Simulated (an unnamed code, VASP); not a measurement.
# Two plane-wave programs on NaI

File INCAR:

```
PREC = Accurate ; ENCUT = 520
EDIFF = 1E-6 ; ISMEAR = -1
SIGMA = 0.02 ; LREAL = False
LASPH = True ; NELM = 100
ALGO = Normal ; ISIF = 2
LWAVE = False ; LCHARG = False
GGA = PE ; NBANDS = 22
```

File KPOINTS:

```
Automatic mesh
0
Gamma
  6 6 4
```

The input POSCAR:

```
NaI
1.0
    5.6873157835      0.0000000000      0.0000000000
   -2.8436578918      4.6908189980      0.0000000000
    0.0000000000      0.0000000000      6.4591494862
Na I
2 2
Direct
    0.3312712501      0.6625425002     -0.0625008432
    0.6687287499      0.3374574998      0.4374991568
    0.3279488318      0.6558976636      0.4375008432
    0.6720511682      0.3441023364      0.9375008432
```

Input for the unnamed code:

```yaml
crystal:
  lattice:
    - [5.6873157835, 0.0, 0.0]
    - [-2.8436578918, 4.690818998, 0.0]
    - [0.0, 0.0, 6.4591494862]
  atoms:
    - { symbol: Na, position: [0.3312712501, 0.6625425002, -0.0625008432] }
    - { symbol: Na, position: [0.6687287499, 0.3374574998, 0.4374991568] }
    - { symbol: I, position: [0.3279488318, 0.6558976636, 0.4375008432] }
    - { symbol: I, position: [0.6720511682, 0.3441023364, 0.9375008432] }
kpoints:
  mp_grid: { grid: [6, 6, 4] }
  band_path:
    path:
      - [0.0, 0.0, 0.0]
      - [0.5, 0.0, 0.0]
      - [0.3333333333, 0.3333333333, 0.0]
      - [0.0, 0.0, 0.5]
      - [0.5, 0.0, 0.5]
      - [0.3333333333, 0.3333333333, 0.5]
    npoints: 1
hamiltonian:
  xc: pbe
scf:
  occupations: { method: fermi_dirac, width: 0.02 }
  n_extra_bands: 5
output:
  forces: true
  stress: true
  eigenvalues: true
```

Change from the starting cell: uniaxial_x strain +5.0%.

Alike in both runs: task single point; functional PBE; k mesh 6 × 6 × 4; occupations fermi-dirac, width 0.02 eV; no spin polarisation.

|  | VASP | unnamed code |
| --- | --- | --- |
| version | VASP 6.6.1 | unnamed code |
| potentials or method | VASP PAW PBE potentials, release 64 (Na_pv, I) | plane waves, PAW |
| plane-wave cutoff (eV) | 520 | 420 |
| valence electrons in the cell | 28 | 52 |

```tsv
	VASP	unnamed code	unnamed code less VASP
gap on the k mesh at the Fermi level (eV)	3.52	3.53	+0.003
pressure (GPa)	-0.2	-0.2	-0.01
traceless stress, the component that is largest in VASP (GPa)	0.24	0.24	-0.002
```

VASP's potentials hold 28 valence electrons a cell and the unnamed code's 52, so a difference there can come from the potentials and not from the codes. The unnamed code's warnings: structure snapped to symmetry.

Spin-orbit coupling is off throughout.

Cost of the runs:

- unnamed code: 8.9 s of wall time on 4 threads of an AMD EPYC (Zen 3), started by `dft run input.yaml --threads 4 --pin off --max-ram 4608MiB --backend cpu --events-out ev --progress --plain --runs-dir out`.

Each time is that of a single run on a shared host, so it is rough. A run may also have computed things that aren't shown. The unnamed code was a development build.
